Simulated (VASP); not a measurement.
# Cs4ErTe (Cmmm) in VASP: notebook

The runs below take Cs4ErTe through relaxation of cell and atoms, with PBE.

Program: VASP 6.6.1. These are calculated values, not measurements. Logs are shortened: lines on timing, memory, paths and dates and some standing lists are left out, and cuts for length are marked.

### Step 1. The cell of the first run

It takes space group Cmmm (No. 65, orthorhombic). Conventional cell: a = 11.260 Å, b = 11.264 Å, c = 4.993 Å, α = 90.00°, β = 90.00°, γ = 90.00°. Cs (site symmetry 2mm) has 1 Te at 3.30 Å and 2 Er at 3.42 Å within 4.3 Å. Within 4.4 Å of Cs (site symmetry m2m) lie 2 Te at 3.30 Å and 1 Er at 3.47 Å and 1 Cs at 4.33 Å. Er (site symmetry mmm) has 6 Cs at 3.42 to 3.47 Å within 4.5 Å. Te (site symmetry mmm) has 6 Cs at 3.30 Å within 4.3 Å.

The cell was generated, and may not be a known phase.

### Step 2. Relaxation of cell and atoms, PBE

File INCAR:

```
SYSTEM = Cs4ErTe
PREC = Accurate
ENCUT = 500
EDIFF = 1E-7
ISMEAR = 0
SIGMA = 0.2
LREAL = .FALSE.
LASPH = .TRUE.
NELM = 200
ALGO = Normal
ISIF = 3
LWAVE = .FALSE.
LCHARG = .FALSE.
GGA = PE
IBRION = 2
NSW = 36
EDIFFG = -0.08
GGA_COMPAT = .FALSE.
NELMIN = 4
LMAXMIX = 6
```

File KPOINTS:

```
regular mesh
0
G
  2 2 3
  0 0 0
```

File POSCAR:

```
Cs4ErTe
1.0
    5.6300172600     -5.6319990200      0.0000000000
    5.6300172600      5.6319990200      0.0000000000
    0.0000000000      0.0000000000      4.9932516100
Cs Er Te
4 1 1
Direct
    0.2073010100      0.2073010100      0.5000000000
    0.6922420100      0.3077579900      0.0000000000
    0.3077579900      0.6922420100      0.0000000000
    0.7926989900      0.7926989900      0.5000000000
    0.0000000000      0.0000000000      0.0000000000
    0.5000000000      0.5000000000      0.5000000000
```

Potentials or basis: VASP PAW PBE potentials, release 64 (Cs_sv, Er_3, Te), 4f in core.

Launch:

```bash
$ cat potpaw_PBE.64/Cs_sv/POTCAR potpaw_PBE.64/Er_3/POTCAR potpaw_PBE.64/Te/POTCAR > POTCAR
$ mpirun -np 1 vasp_std > vasp.out
```

OUTCAR:

```text
SYSTEM = Cs4ErTe
   PREC = Accurate
   ENCUT = 500
   EDIFF = 1E-7
   ISMEAR = 0
   LREAL = .FALSE.
   LASPH = .TRUE.
   NELM = 200
   ISIF = 3
   GGA = PE
   IBRION = 2
   NSW = 36
   EDIFFG = -0.08
   NELMIN = 4

 ion  position               nearest neighbor table
   1  0.207  0.207  0.500-   6 3.30   5 3.42   5 3.42
   2  0.692  0.308  0.000-   6 3.30   6 3.30   5 3.47
   3  0.308  0.692  0.000-   6 3.30   6 3.30   5 3.47
   4  0.793  0.793  0.500-   6 3.30   5 3.42   5 3.42
   5  0.000  0.000  0.000-   1 3.42   4 3.42   1 3.42   4 3.42   3 3.47   2 3.47
   6  0.500  0.500  0.500-   1 3.30   4 3.30   3 3.30   2 3.30   2 3.30   3 3.30

  LATTYP: Found a base centered orthorhombic cell.
 ALAT       =    11.2600345200
 B/A-ratio  =     1.0003519989
 C/A-ratio  =     0.4434490499

  Lattice vectors:

 A1 = (   5.6300172600,  -5.6319990200,   0.0000000000)
 A2 = (   5.6300172600,   5.6319990200,   0.0000000000)
 A3 = (   0.0000000000,   0.0000000000,   4.9932516100)

Analysis of symmetry for initial positions (statically):
=====================================================================
 Subroutine PRICEL returns:
 Original cell was already a primitive cell.

 Routine SETGRP: Setting up the symmetry group for a
 base centered orthorhombic supercell.

 Subroutine GETGRP returns: Found  8 space group operations
 (whereof  8 operations were pure point group operations)
 out of a pool of  8 trial point group operations.

The static configuration has the point symmetry D_2h.

Analysis of symmetry for dynamics (positions and initial velocities):
=====================================================================
 Subroutine PRICEL returns:
 Original cell was already a primitive cell.

 Routine SETGRP: Setting up the symmetry group for a
 base centered orthorhombic supercell.

 Subroutine GETGRP returns: Found  8 space group operations
 (whereof  8 operations were pure point group operations)
 out of a pool of  8 trial point group operations.

The dynamic configuration has the point symmetry D_2h.

 Subroutine INISYM returns: Found  8 space group operations
 (whereof  8 operations are pure point group operations),
 and found     1 'primitive' translations

----------------------------------------------------------------------------------------

                                     Primitive cell

  volume of cell :     316.6546

  direct lattice vectors                    reciprocal lattice vectors
     5.630017260 -5.631999020  0.000000000     0.088809674 -0.088778425  0.000000000
     5.630017260  5.631999020  0.000000000     0.088809674  0.088778425  0.000000000
     0.000000000  0.000000000  4.993251610     0.000000000  0.000000000  0.200270300

  length of vectors
     7.963448205  7.963448205  4.993251610     0.125573751  0.125573751  0.200270300

  position of ions in fractional coordinates (direct lattice)
     0.207301010  0.207301010  0.500000000
     0.692242010  0.307757990  0.000000000
     0.307757990  0.692242010  0.000000000
     0.792698990  0.792698990  0.500000000
     0.000000000  0.000000000  0.000000000
     0.500000000  0.500000000  0.500000000

  ion indices of the primitive-cell ions
   primitive index   ion index
                 1           1
                 2           2
                 3           3
                 4           4
                 5           5
                 6           6

----------------------------------------------------------------------------------------

 KPOINTS: regular mesh

Automatic generation of k-mesh.
 Grid dimensions read from file:
 generate k-points for:    2    2    3

 Generating k-lattice:

  Cartesian coordinates                     Fractional coordinates (reciprocal lattice)
     0.044404837 -0.044389212  0.000000000     0.500000000  0.000000000  0.000000000
     0.044404837  0.044389212  0.000000000     0.000000000  0.500000000  0.000000000
     0.000000000  0.000000000  0.066756767     0.000000000  0.000000000  0.333333333

  Length of vectors
     0.062786875  0.062786875  0.066756767

  Shift w.r.t. Gamma in fractional coordinates (k-lattice)
     0.000000000  0.000000000  0.000000000

 Subroutine IBZKPT returns following result:
 ===========================================

 Found      6 irreducible k-points:

 Following reciprocal coordinates:
            Coordinates               Weight
  0.000000  0.000000  0.000000      1.000000
  0.500000  0.000000  0.000000      2.000000
  0.500000  0.500000  0.000000      1.000000
  0.000000  0.000000  0.333333      2.000000
  0.500000  0.000000  0.333333      4.000000
  0.500000  0.500000  0.333333      2.000000
   k-points           NKPTS =      6   k-points in BZ     NKDIM =      6   number of bands    NBANDS=     30
   number of dos      NEDOS =    301   number of ions     NIONS =      6
   total plane-waves  NPLWV = 129600
   dimension x,y,z NGX =    60 NGY =   60 NGZ =   36
   dimension x,y,z NGXF=   120 NGYF=  120 NGZF=   72
   ions per type =               4   1   1
   NGX,Y,Z   is equivalent  to a cutoff of  12.53, 12.53, 11.99 a.u.
   NGXF,Y,Z  is equivalent  to a cutoff of  25.05, 25.05, 23.97 a.u.
 SYSTEM =  Cs4ErTe
   PREC   = accura    normal or accurate (medium, high low for compatibility)
   ISTART =      0    job   : 0-new  1-cont  2-samecut
   ICHARG =      2    charge: 1-file 2-atom 10-const
   ISPIN  =      1    spin polarized calculation?
   LNONCOLLINEAR =      F non collinear calculations
   LSORBIT =      F    spin-orbit coupling
   LASPH  =      T    aspherical Exc in radial PAW
   ENCUT  =  500.0 eV  36.75 Ry    6.06 a.u.  14.52 14.52  9.10*2*pi/ulx,y,z
   NELM   =    200;   NELMIN=  4; NELMDL= -5     # of ELM steps
   EDIFF  = 0.1E-06   stopping-criterion for ELM
   LREAL  =      F    real-space projection
   EDIFFG = -.8E-01   stopping-criterion for IOM
   NSW    =     36    number of steps for IOM
   IBRION =      2    ionic relax: 0-MD 1-quasi-New 2-CG
   NFREE  =      1    steps in history (QN), initial steepest desc. (CG)
   ISIF   =      3    stress and relaxation
   ISYM   =      2    0-nonsym 1-usesym 2-fastsym
   POTIM  = 0.5000    time-step for ionic-motion
   TEBEG  =    0.0;   TEEND  =   0.0 temperature during run
   PSTRESS=    0.0 pullay stress
   NELECT =      51.0000    total number of electrons
   NUPDOWN=      -1.0000    fix difference up-down
   EMIN   =  10.00;   EMAX   =-10.00  energy-range for DOS
   EFERMI =   0.00;   METHOD = LEGACY
   ISMEAR =     0;   SIGMA  =   0.20  broadening in eV -4-tet -1-fermi 0-gaus
   EFERMI_NEDOS =   21; number of points for ismear=-14 and -15
   IALGO  =     38    algorithm
   IMIX   =      4    mixing-type and parameters
     AMIX     =   0.40;   BMIX     =  1.00
     AMIX_MAG =   1.60;   BMIX_MAG =  1.00
  volume/ion in A,a.u.               =      52.78       356.15
  Fermi-wavevector in a.u.,A,eV,Ry     =   0.890710  1.683198 10.794376  0.793364
  Thomas-Fermi vector in A             =   2.012436
   LORBIT       =      0    0 simple, 1 ext, 2 COOP (PROOUT), +10 PAW based schemes
   GGA     = PE    functional components
   LHFCALC =     F    Hartree Fock is set to
   AEXX    =    0.0000 exact exchange contribution
   IVDW    =     0    specifies the selected vdW correction
   LEPSILON=     F    determine dielectric tensor
   LRPA    =     F    only Hartree local field effects (RPA)
 conjugate gradient relaxation of ions
 non-spin polarized calculation
 Gauss-broadening in eV      SIGMA  =   0.20
  energy-cutoff  :      500.00
  volume of cell :      316.65
 maximum number of plane-waves:      8083
 NGX is ok and might be reduce to    60

--------------------------------------- Ionic step        1  -------------------------------------------

 number of electron      50.9999991 magnetization

 Free energy of the ion-electron system (eV)
  ---------------------------------------------------
  ext. energy  EPLUGINS =         0.00000000
  ---------------------------------------------------
  free energy    TOTEN  =        -8.24138758 eV

  energy without entropy =       -8.08370636  energy(sigma->0) =       -8.16254697

------------------------ aborting loop because EDIFF is reached ----------------------------------------

  FORCE on cell =-STRESS in cart. coord.  units (eV):
  Direction    XX          YY          ZZ          XY          YZ          ZX
  --------------------------------------------------------------------------------------
  -------------------------------------------------------------------------------------
  Total       11.9812681     10.8655645     10.5161642      0.0000000      0.0000000      0.0000000
  in kB       60.6216323     54.9765060     53.2086449      0.0000000      0.0000000      0.0000000
  external PRESSURE =      56.2689278 kB  Pullay stress =       0.0000000 kB
[... 101 lines left out ...]
  FREE ENERGIE OF THE ION-ELECTRON SYSTEM (eV)
  ---------------------------------------------------
  free  energy   TOTEN  =       -10.2432974272 eV

  energy  without entropy=       -9.9934303157  energy(sigma->0) =      -10.11836387

[... ionic steps 4 to 10 ...]

--------------------------------------- Ionic step       11  -------------------------------------------

 number of electron      51.0000017 magnetization

------------------------ aborting loop because EDIFF is reached ----------------------------------------

  FORCE on cell =-STRESS in cart. coord.  units (eV):
  Direction    XX          YY          ZZ          XY          YZ          ZX
  --------------------------------------------------------------------------------------
  -------------------------------------------------------------------------------------
  Total       -0.1004810     -0.3552439     -0.3135876     -0.0000000      0.0000000      0.0000000
  in kB       -0.3030796     -1.0715182     -0.9458706     -0.0000000      0.0000000      0.0000000
  external PRESSURE =      -0.7734894 kB  Pullay stress =       0.0000000 kB
[... 65 lines left out ...]
  energy  without entropy=      -10.3995857436  energy(sigma->0) =      -10.53552837

--------------------------------------- Ionic step       13  -------------------------------------------

 number of electron      51.0000015 magnetization

 Free energy of the ion-electron system (eV)
  ---------------------------------------------------
  ext. energy  EPLUGINS =         0.00000000
  ---------------------------------------------------
  free energy    TOTEN  =       -10.68516582 eV

  energy without entropy =      -10.41520636  energy(sigma->0) =      -10.55018609

 E-fermi :   0.7111     XC(G=0):  -5.7775

 val. band max:        0.6908533871   @ k =   0.5000   0.0000   0.3333
 cond. band min:       0.7338394242   @ k =   0.0000   0.0000   0.3333
 fundamental gap:      0.0429860371
 Fermi energy:         0.7110635995

 k-point     1 :       0.0000    0.0000    0.0000
  band No.  band energies     occupation
      1     -26.3397      2.00000
      2     -26.2536      2.00000
      3     -26.1889      2.00000
      4     -22.6232      2.00000
      5     -22.6227      2.00000
      6     -22.3406      2.00000
[... 220 lines left out ...]
  FREE ENERGIE OF THE ION-ELECTRON SYSTEM (eV)
  ---------------------------------------------------
  free  energy   TOTEN  =       -10.6851658214 eV

  energy  without entropy=      -10.4152063603  energy(sigma->0) =      -10.55018609

 reached required accuracy - stopping structural energy minimisation
```

It took 7 min on 1 thread of Intel Xeon 6975P-C (Granite Rapids), shared host; peak memory 0.4 GiB.

What came out:

```
Free energy                           : -10.6852 eV
Relaxed volume                        : 87.52 Å³/atom
Relaxed cell                          : a = 10.163 Å, b = 10.163 Å, c = 5.088 Å, α = 90.00°, β = 90.00°, γ = 92.18°
Space group after relaxing (to 0.1 Å) : Cmmm (No. 65)
Energy gained by relaxing             : 407.3 meV/atom
Ionic steps                           : 13
Pressure after relaxing               : 0.0 GPa
Largest force after relaxing          : 0.072 eV/Å
Band gap on the k mesh                : zero (an odd number of electrons rules out a gap without spin polarisation)
```

Forces on the atoms (eV/Å):
```
Cs   0.044  0.000  0.000
Cs   0.000 -0.072  0.000
Cs   0.000  0.072  0.000
Cs  -0.044  0.000  0.000
Er   0.000  0.000  0.000
Te   0.000  0.000  0.000
```

Step by step:
```
step  energy change (eV)  largest force (eV/Å)  pressure (GPa)  volume (Å³)
   1              0.0000                0.6314            5.63       316.65
   2             -1.7824                0.4198            1.27       409.41
   3             -2.0019                0.4454            0.44       451.91
   4             -1.9588                0.4853           -0.42       545.51
   5             -2.0456                0.4506           -0.05       493.60
   6             -2.0469                0.4506            0.00       488.13
   7             -2.1043                0.4265           -0.01       490.99
   8             -2.2472                0.3540           -0.03       499.12
   9             -2.3997                0.2073            0.03       513.11
  10             -2.4106                0.1919            0.08       517.30
  11             -2.4297                0.1143           -0.08       531.18
  12             -2.4301                0.1077           -0.10       533.19
  13             -2.4438                0.0715           -0.03       525.11
```

Final structure:
```cif
data_structure
_symmetry_space_group_name_H-M 'P 1'
_symmetry_Int_Tables_number 1
_cell_length_a 10.1630
_cell_length_b 10.1630
_cell_length_c 5.0877
_cell_angle_alpha 90.000
_cell_angle_beta 90.000
_cell_angle_gamma 92.182
_cell_volume 525.11
loop_
_atom_site_label
_atom_site_type_symbol
_atom_site_fract_x
_atom_site_fract_y
_atom_site_fract_z
_atom_site_occupancy
Cs1 Cs 0.23860 0.23860 0.50000 1
Cs2 Cs 0.68021 0.31979 0.00000 1
Cs3 Cs 0.31979 0.68021 0.00000 1
Cs4 Cs 0.76140 0.76140 0.50000 1
Er1 Er 0.00000 0.00000 0.00000 1
Te1 Te 0.50000 0.50000 0.50000 1
```

Caveat: the k points lie up to 0.41 Å⁻¹ apart in the final cell, too coarse for converged energies and pressures of a metal; the volume moved by over 15 % at a fixed basis, so the end points are rough; spin-orbit coupling is left out, which moves the levels of the heavy elements; the 4f electrons are frozen in the core, so they carry no moment and show no levels; the relaxation stopped at a loose force limit of 0.08 eV/Å, so its end isn't a converged minimum.

(Part 1 of 2 ends here.)

The gap in the log of VASP goes by the Fermi energy; the results here count the filled bands.